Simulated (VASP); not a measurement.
Hf2Br:

```xyz
3
Lattice="4.2010 0.0000 0.0000 -2.1005 3.6381 0.0000 0.0000 0.0000 4.5275" Properties=species:S:1:pos:R:3 pbc="T T T"
Hf    0.0000    2.4254    2.2637
Hf    2.1005    1.2127    2.2637
Br    0.0000    0.0000    0.0000
```

The cell was generated, and may not be a known phase.

| Quantity | Value |
| --- | --- |
| Program | VASP 6.6.1 |
| Task | relaxation of cell and atoms |
| Functional | PBE |
| Potentials or basis | VASP PAW PBE potentials, release 64 (Hf_pv, Br) |
| Cutoff | 500 eV |
| k mesh | 5 × 5 × 4 |
| Occupations | gaussian, width 0.2 eV |
| Spin | no spin polarisation |

At the start: pressure 18.1 GPa; volume 23.07 Å³/atom.

Q: Where does the relaxation end?

A: Over 13 steps the energy falls by 1317.7 meV/atom and the volume is 23.91 Å³/atom (+3.7 %); space group P6/mmm (No. 191, to 0.1 Å) before and after.

The path:
```
step  energy change (eV)  largest force (eV/Å)  pressure (GPa)  volume (Å³)
   1              0.0000                0.0000           18.12        69.20
   2             -2.0488                0.0000           -4.22        97.48
   3             -2.0532                0.0000           -3.43        95.47
   4             -2.6650                0.0000           -4.87        89.54
   5             -3.5656                0.0000           -5.31        81.04
   6             -2.1780                0.0000           19.68        61.06
   7             -3.8427                0.0000           -3.95        77.19
   8             -3.9332                0.0000           -0.83        72.97
   9             -3.9377                0.0000           -1.87        74.14
  10             -3.9392                0.0000           -1.46        73.65
  11             -3.9464                0.0000            1.39        70.13
  12             -3.9518                0.0000            0.21        71.50
  13             -3.9532                0.0000           -0.05        71.73
```

Final structure:
```
Hf Br
1.0
     5.17793    0.00000    0.00000
    -2.58896    4.48422    0.00000
     0.00000    0.00000    3.08947
Hf Br
2 1
Cartesian
  0.0000 2.9895 1.5447
  2.5890 1.4947 1.5447
  -2.5890 4.4842 0.0000
```

Caveat: a cell axis changed by over 15 % at a fixed basis, so the end point is rough.

The PBE cell relaxation behind this (3 atoms in its input) took 4.2 min of wall time on one MPI rank of Intel Xeon 8481C. Command: `mpirun -np 1 vasp_std > vasp.out`. The host was shared with other jobs.
